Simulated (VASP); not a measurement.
A run of VASP 6.6.1:

The input POSCAR:

```
CsH
1.0
    0.0000000000      3.0604800000      3.3155200000
    3.0604800000      0.0000000000      3.3155200000
    3.0604800000      3.0604800000      0.0000000000
Cs H
1 1
Direct
    0.0000000000      0.0000000000      0.0000000000
    0.5000000000      0.5000000000      0.5000000000
```

The input INCAR.step1:

```
SYSTEM = CsH
PREC = Accurate
ENCUT = 520
ISMEAR = 0
SIGMA = 0.05
LREAL = .FALSE.
LASPH = .TRUE.
NELM = 80
NBANDS = 12
GGA = PE
ALGO = Normal
EDIFF = 1E-4
LWAVE = .TRUE.
LCHARG = .FALSE.
```

Contents of INCAR.step2:

```
SYSTEM = CsH
PREC = Accurate
ENCUT = 520
EDIFF = 1E-7
ISMEAR = 0
SIGMA = 0.05
LREAL = .FALSE.
LASPH = .TRUE.
NELM = 80
ALGO = Normal
ISIF = 2
LWAVE = .FALSE.
LCHARG = .FALSE.
METAGGA = R2SCAN
LMIXTAU = .TRUE.
NBANDS = 12
ISTART = 1
```

Contents of KPOINTS:

```
Automatic mesh
0
G
  6 6 6
  0 0 0
```

Potentials or basis: VASP PAW PBE potentials, release 64 (Cs_sv, H).

Launch:

```bash
$ cat potpaw_PBE.64/Cs_sv/POTCAR potpaw_PBE.64/H/POTCAR > POTCAR
$ cp INCAR.step1 INCAR
$ mpirun -np 1 vasp_std > vasp.out
$ cp INCAR.step2 INCAR
$ mpirun -np 1 vasp_std > vasp.out
```

Hardware: 1 thread of Intel Xeon 8481C, with other jobs on the host.

Problem. Estimate the wall time of this run.

Solution. Run time: 87 s on 1 thread of Intel Xeon 8481C, on a shared host, peak memory 0.21 GiB. Counts: k points 30.
